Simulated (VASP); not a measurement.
Runs of VASP 6.6.1 on ZrF. The structure is that of space group Fm-3m (No. 225), or close to it. The cells are those of the table. The cell was generated, and may not be a known phase.

| task | cell | k mesh | cutoff (eV) | gap on the mesh (eV) | pressure (GPa) | relaxed volume (Å³/atom) |
| --- | --- | --- | --- | --- | --- | --- |
| relaxation of cell and atoms | relaxed from a = 3.293 Å, angles 60.0°, 2 atoms | 6 × 6 × 6 | 600 | none | 0.0 | 14.87 |
| single point | a = 3.482 Å, angles 60.0°, 2 atoms | 20 × 20 × 20 | 520 | none | 0.0 | - |
| relaxation of cell and atoms | relaxed from a = 3.475 Å, angles 60.0°, 2 atoms | 20 × 20 × 20 | 600 | none | 0.0 | 14.92 |
| single point | a = 3.293 Å, angles 60.0°, 2 atoms | 6 × 6 × 6 | 520 | none | (a) | - |

Alike in all rows: level PBE; potentials or basis VASP PAW PBE potentials, release 64 (Zr_sv, F); no spin polarisation; smearing gaussian 0.1 eV.

Question: Fill in the values left out.

Answer: (a) 24.0.

Caveats: some runs use coarse meshes; an odd number of electrons without spin polarisation forces a metal; a magnetic or distorted state may lie lower; the volume moved by over 15 % at a fixed basis, so the end points are rough (at least some runs).

A k mesh can miss the band edges, and the runs leave out spin-orbit coupling on Zr.

A gap of «none» marks levels without a gap at the run's occupations.

Wall-clock times with 2 atoms in the input: PBE single point (2 runs), 3.6 s to 1.8 min each; PBE cell relaxation (2 runs), 17 s to 1.7 min each. They ran on one MPI rank of Intel Xeon 8481C. Launch command: `mpirun -np 1 vasp_std > vasp.out`. Each time covers all that its run computed. The hosts were shared, so the times are rough.
